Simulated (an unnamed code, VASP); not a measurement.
Given: the input of a run of VASP 6.6.1 on TiO2.

File INCAR:

```
SYSTEM = TiO2
  PREC = Accurate
  ENCUT = 520
  EDIFF = 1E-7
  ISMEAR = -1
  SIGMA = 0.05
  LREAL = .FALSE.
  LASPH = .TRUE.
  NELM = 80
  ALGO = Normal
  ISIF = 2
  LWAVE = .FALSE.
  LCHARG = .FALSE.
  GGA = PE
  NBANDS = 60
```

The input KPOINTS:

```
Automatic mesh
0
G
  3 2 3
  0 0 0
```

The input POSCAR:

```
TiO2
1.0
    4.5453495500      0.0000000000      0.0000000000
    0.0000000000      5.5196194400      0.0000000000
    0.0000000000      0.0000000000      4.9091968600
Ti O
4 8
Direct
    0.0000000000      0.1729909300      0.7500000000
    0.5000000000      0.3270090700      0.2500000000
    0.0000000000      0.8270090700      0.2500000000
    0.5000000000      0.6729909300      0.7500000000
    0.2714506200      0.3817246400      0.9186490800
    0.7714506200      0.1182753600      0.0813509200
    0.2285493800      0.1182753600      0.4186490800
    0.7285493800      0.3817246400      0.5813509200
    0.2714506200      0.6182753600      0.4186490800
    0.7714506200      0.8817246400      0.5813509200
    0.2285493800      0.8817246400      0.9186490800
    0.7285493800      0.6182753600      0.0813509200
```

Potentials or basis: VASP PAW PBE potentials, release 64 (Ti_sv, O).

Launch:

```sh
$ cat potpaw_PBE.64/Ti_sv/POTCAR potpaw_PBE.64/O/POTCAR > POTCAR
$ mpirun -np 1 vasp_std > vasp.out
```

Task: Set up the same calculation for the unnamed code. Potentials there: unnamed-code PAW.

Result: As run (the cutoff follows the program's own potentials):

Contents of input.yaml:

```yaml
crystal:
  lattice:
    - [4.54534955, 0.0, 0.0]
    - [0.0, 5.51961944, 0.0]
    - [0.0, 0.0, 4.90919686]
  atoms:
    - { symbol: Ti, position: [0.0, 0.17299093, 0.75] }
    - { symbol: Ti, position: [0.5, 0.32700907, 0.25] }
    - { symbol: Ti, position: [0.0, 0.82700907, 0.25] }
    - { symbol: Ti, position: [0.5, 0.67299093, 0.75] }
    - { symbol: O, position: [0.27145062, 0.38172464, 0.91864908] }
    - { symbol: O, position: [0.77145062, 0.11827536, 0.08135092] }
    - { symbol: O, position: [0.22854938, 0.11827536, 0.41864908] }
    - { symbol: O, position: [0.72854938, 0.38172464, 0.58135092] }
    - { symbol: O, position: [0.27145062, 0.61827536, 0.41864908] }
    - { symbol: O, position: [0.77145062, 0.88172464, 0.58135092] }
    - { symbol: O, position: [0.22854938, 0.88172464, 0.91864908] }
    - { symbol: O, position: [0.72854938, 0.61827536, 0.08135092] }
hamiltonian:
  xc: pbe
  pseudopotentials: { kind: paw }
kpoints:
  mp_grid: { grid: [3, 2, 3] }
scf:
  occupations: { method: fermi_dirac, width: 0.05 }
output:
  forces: true
  stress: true
  eigenvalues: true
```

Potentials or basis: unnamed-code PAW.

Launch:

```sh
$ dft run input.yaml --threads 4 --pin off --max-ram 11264MiB --backend cpu --events-out ev --progress --plain --runs-dir out
```

Both were run:

|  | VASP | unnamed code | unnamed code less VASP |
| --- | --- | --- | --- |
| gap on the k mesh at the Fermi level (eV) | 2.65 | 2.67 | +0.024 |
| least direct gap on the mesh (eV) | 2.65 | 2.67 | +0.024 |
| pressure (GPa) | 4.8 | 4.1 | -0.72 |
| traceless stress, the component that is largest in VASP (GPa) | 0.19 | 0.28 | +0.091 |
| rms of the force components (eV/Å) | 0.042 | 0.056 | +0.0140 |

Atom by atom the forces differ by 0.016 eV/Å (rms over components). The functional is the same, so the differences come from potentials, cutoffs and numerics.

The k mesh is coarse, so the values compare programs but aren't converged. Noted on the unnamed code's run: odd divisions of the mesh miss points on the zone boundary, where band edges often lie, so the gap on the mesh can be too wide.

How long it took:

- unnamed code: 0.96 s of wall time on 4 threads of an Arm Neoverse V2, started by `dft run input.yaml --threads 4 --pin off --max-ram 11264MiB --backend cpu --events-out ev --progress --plain --runs-dir out`.

Each time is that of a single run on a host shared with other jobs, which can slow it. A run may also have computed things that aren't shown. The unnamed code was a development build.
